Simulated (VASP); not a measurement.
# SnTeSe: single point with PBE

SnTeSe, a slab with vacuum:

```xyz
3
Lattice="3.8601 0.0000 0.0000 -1.9301 3.3430 0.0000 0.0000 0.0000 31.8413" Properties=species:S:1:pos:R:3 pbc="T T T"
Sn    0.0000    2.2286    9.1288
Se    1.9301    1.1143   10.7769
Te    1.9301    1.1143    7.0943
```

- Program: VASP 6.6.1
- Task: single point
- Functional: PBE
- Potentials or basis: VASP PAW PBE potentials, release 64 (Sn_d, Se, Te)
- Cutoff: 400 eV
- k mesh: 6 × 6 × 1
- Occupations: methfessel-paxton, width 0.05 eV
- Spin: no spin polarisation
- Dipole correction: yes
- Further INCAR settings: ALGO = Normal; EDIFF = 1e-06; NBANDS = 20; NELMDL = -8

The largest force is 0.542 eV/Å and the band gap on the k mesh is zero (bands 13 and 14 overlap by 1.03 eV).

Forces in eV/Å, atoms in the order of the input:
```
Sn   0.000  0.000  0.254
Se   0.000  0.000  0.288
Te   0.000  0.000 -0.542
```

Levels at points of the mesh, in eV from the Fermi level:
| k point | band 10 | band 11 | band 12 | band 13 | band 14 | band 15 | band 16 | band 17 |
| --- | --- | --- | --- | --- | --- | --- | --- | --- |
| (0.00, 0.00, 0.00) | -1.15 | -1.15 | 0.20 | 0.40 | 0.40 | 3.32 | 3.49 | 3.49 |
| (0.50, 0.00, 0.00) | -4.07 | -2.48 | -0.95 | -0.71 | -0.63 | 1.77 | 3.27 | 4.13 |

Wall time 95 s on 1 thread of Intel(R) Xeon(R) Processor (Emerald Rapids) (shared host), peak memory 0.43 GiB.

Caveat: spin-orbit coupling is left out, which moves the levels of the heavy elements.
